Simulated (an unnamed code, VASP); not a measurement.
## One calculation of SnTe, two programs

INCAR

```
  PREC = Accurate
  ENCUT = 500
  EDIFF = 1E-6
  ISMEAR = 0
  SIGMA = 0.01
  LREAL = F
  LASPH = T
  NELM = 120
  ALGO = Normal
  ISIF = 2
  LWAVE = F
  LCHARG = T
  GGA = PS
  LELF = T
  LVHAR = T
  NBANDS = 17
  GGA_COMPAT = F
```

File KPOINTS:

```
regular mesh
0
Gamma
  10 10 10
```

File POSCAR:

```
SnTe
1.0
    0.0000000000      3.1441240262      3.1441240262
    3.1441240262      0.0000000000      3.1441240262
    3.1441240262      3.1441240262      0.0000000000
Sn Te
1 1
Direct
    0.0000000000      0.0000000000      0.0000000000
    0.5000000000      0.5000000000      0.5000000000
```

Input for the unnamed code:

```yaml
crystal:
  lattice:
    - [0.0, 3.1441240262, 3.1441240262]
    - [3.1441240262, 0.0, 3.1441240262]
    - [3.1441240262, 3.1441240262, 0.0]
  atoms:
    - { symbol: Sn, position: [0.0, 0.0, 0.0] }
    - { symbol: Te, position: [0.5, 0.5, 0.5] }
basis:
  ecutwfc: 420
kpoints:
  mp_grid: { grid: [10, 10, 10] }
  band_path:
    path:
      - [[0.0, 0.0, 0.0], [0.5, 0.0, 0.5], [0.625, 0.25, 0.625]]
      - [[0.375, 0.375, 0.75], [0.0, 0.0, 0.0], [0.5, 0.5, 0.5], [0.5, 0.25, 0.75], [0.5, 0.0, 0.5]]
    npoints: 10
hamiltonian:
  xc: pbesol
  pseudopotentials: { kind: paw, paw: { folder: soft_1 } }
scf:
  occupations: { method: gaussian, width: 0.01 }
  n_extra_bands: 7
output:
  forces: true
  stress: true
  eigenvalues: true
```

Alike in both runs: task single point; functional PBEsol; k mesh 10 × 10 × 10; occupations gaussian, width 0.01 eV; no spin polarisation.

|  | VASP | unnamed code |
| --- | --- | --- |
| version | VASP 6.6.1 | unnamed code |
| potentials or method | VASP PAW PBE potentials, release 64 (Sn_d, Te) | scalar-relativistic, plane waves, PAW |
| plane-wave cutoff (eV) | 500 | 420 |
| valence electrons in the cell | 20 | 30 |

|  | VASP | unnamed code | unnamed code less VASP |
| --- | --- | --- | --- |
| gap on the k mesh at the Fermi level (eV) | 0.16 | 0.16 | -0.001 |
| least direct gap on the mesh (eV) | 0.16 | 0.16 | -0.001 |
| pressure (GPa) | 0.0 | 0.0 | +0.02 |

VASP's potentials were made for PBE, not for PBEsol, and the unnamed code warns of the same on its side. With one functional, cell and mesh, what is left measures potentials, basis and numerics. VASP's potentials hold 20 valence electrons a cell and the unnamed code's 30, so a difference there can come from the potentials and not from the codes.

Neither program's run includes spin-orbit coupling.

Cost of the runs:

- unnamed code: 2.2 s of wall time on 2 threads of an AMD EPYC 7R13 (Zen 3), started by `dft run input.yaml --threads 2 --pin off --max-ram 32768MiB --backend cpu --events-out ev --progress --plain --runs-dir out`.

Each run was timed once on a host shared with other jobs, which can slow it. A time includes anything else that the run computed. The unnamed code was a development build. These times show the scale of the cost.
